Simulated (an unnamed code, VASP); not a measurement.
# Ti3As4: VASP beside the unnamed code

```
CELL_PARAMETERS angstrom
5.27901 0.00000 0.00000
0.00000 5.27901 0.00000
0.00000 0.00000 5.27901
ATOMIC_POSITIONS crystal
Ti 0.00000 0.00000 0.50000
Ti 0.50000 0.00000 0.00000
Ti 0.00000 0.50000 0.00000
As 0.72069 0.72069 0.72069
As 0.27931 0.27931 0.72069
As 0.27931 0.72069 0.27931
As 0.72069 0.27931 0.27931
```

Change from the starting cell: species swapped into the Ge3As4 type (P-43m, No. 215).

Alike in both runs: task single point; functional PBE; k mesh 4 × 4 × 4; occupations gaussian, width 0.1 eV; no spin polarisation.

|  | VASP | unnamed code |
| --- | --- | --- |
| version | VASP 6.6.1 | unnamed code |
| potentials or method | VASP PAW PBE potentials, release 64 (Ti_sv, As) | scalar-relativistic, plane waves, PAW |
| plane-wave cutoff (eV) | 520 | 420 |
| valence electrons in the cell | 56 | 96 |

|  | VASP | unnamed code | unnamed code less VASP |
| --- | --- | --- | --- |
| gap on the k mesh at the Fermi level (eV) | 0.58 | 0.59 | +0.009 |
| least direct gap on the mesh (eV) | 0.65 | 0.66 | +0.007 |
| pressure (GPa) | 11.8 | 11.7 | -0.15 |
| rms of the force components (eV/Å) | 0.298 | 0.288 | -0.0099 |

Atom by atom the forces differ by 0.010 eV/Å (rms over components). The functional is the same, so the differences come from potentials, cutoffs and numerics. VASP's potentials hold 56 valence electrons a cell and the unnamed code's 96, so a difference there can come from the potentials and not from the codes.

Run times:

- unnamed code: 12 s of wall time on 1 thread of an Arm Neoverse N1, started by `dft run input.yaml --threads 1 --pin off --max-ram 2560MiB --backend cpu --events-out ev --progress --plain --runs-dir out`.

Each run was timed once on a host shared with other jobs, which can slow it. A time includes anything else that the run computed. The unnamed code was a development build.
